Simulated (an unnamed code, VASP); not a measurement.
**Two plane-wave programs on Mg13Cu3**

```
CELL_PARAMETERS angstrom
6.46421 0.01140 0.01139
0.01331 7.03806 0.26008
0.01331 0.26008 7.03806
ATOMIC_POSITIONS crystal
Mg 0.99070 0.96050 0.98425
Mg 0.52352 0.97848 0.93958
Mg 0.98636 0.52872 0.02856
Mg 0.95556 0.04080 0.54064
Mg 0.25292 0.21342 0.23821
Mg 0.51229 0.52724 0.02708
Mg 0.73390 0.19196 0.21462
Mg 0.99070 0.48441 0.46034
Mg 0.30136 0.79423 0.29407
Mg 0.24163 0.27342 0.77326
Mg 0.52352 0.43974 0.47832
Mg 0.25292 0.73837 0.71326
Mg 0.73390 0.71479 0.69180
Cu 0.50881 0.03956 0.53940
Cu 0.73634 0.78730 0.28714
Cu 0.76555 0.29177 0.79161
```

Alike in both runs: task single point; functional PBE; k mesh 5 × 5 × 5; occupations gaussian, width 0.1 eV; no spin polarisation.

|  | VASP | unnamed code |
| --- | --- | --- |
| version | VASP 6.6.1 | unnamed code |
| potentials or method | VASP PAW PBE potentials, release 64 (Mg, Cu) | scalar-relativistic, plane waves, PAW |
| plane-wave cutoff (eV) | 520 | 420 |
| valence electrons in the cell | 59 | 187 |

|  | VASP | unnamed code | unnamed code less VASP |
| --- | --- | --- | --- |
| gap on the k mesh at the Fermi level (eV) | none | none | - |
| pressure (GPa) | 0.0 | 0.0 | +0.02 |
| traceless stress, the component that is largest in VASP (GPa) | -1.28 | -1.27 | +0.008 |
| rms of the force components (eV/Å) | 0.014 | 0.013 | -0.0002 |

Atom by atom the forces differ by 0.005 eV/Å (rms over components). A gap of «none» marks a metal or a gap that the smearing closes. VASP's potentials hold 59 valence electrons a cell and the unnamed code's 187, so a difference there can come from the potentials and not from the codes. The unnamed code's warnings: structure snapped to symmetry.

Cost of the runs:

|  | VASP | unnamed code |
| --- | --- | --- |
| wall time | not given | 25 s |
| run on | 1 core | 4 threads |
| processor | Intel Xeon Platinum 8488C (Sapphire Rapids) | Intel Xeon 6975P-C (Granite Rapids) |
| launch command | `mpirun -np 1 vasp_std > vasp.out` | `dft run input.yaml --threads 4 --pin off --max-ram 9216MiB --backend cpu --events-out ev --progress --plain --runs-dir out` |

Each run was timed once on a host shared with other jobs, which can slow it. A time includes anything else that the run computed. The unnamed code was a development build. These times show the scale of the cost.
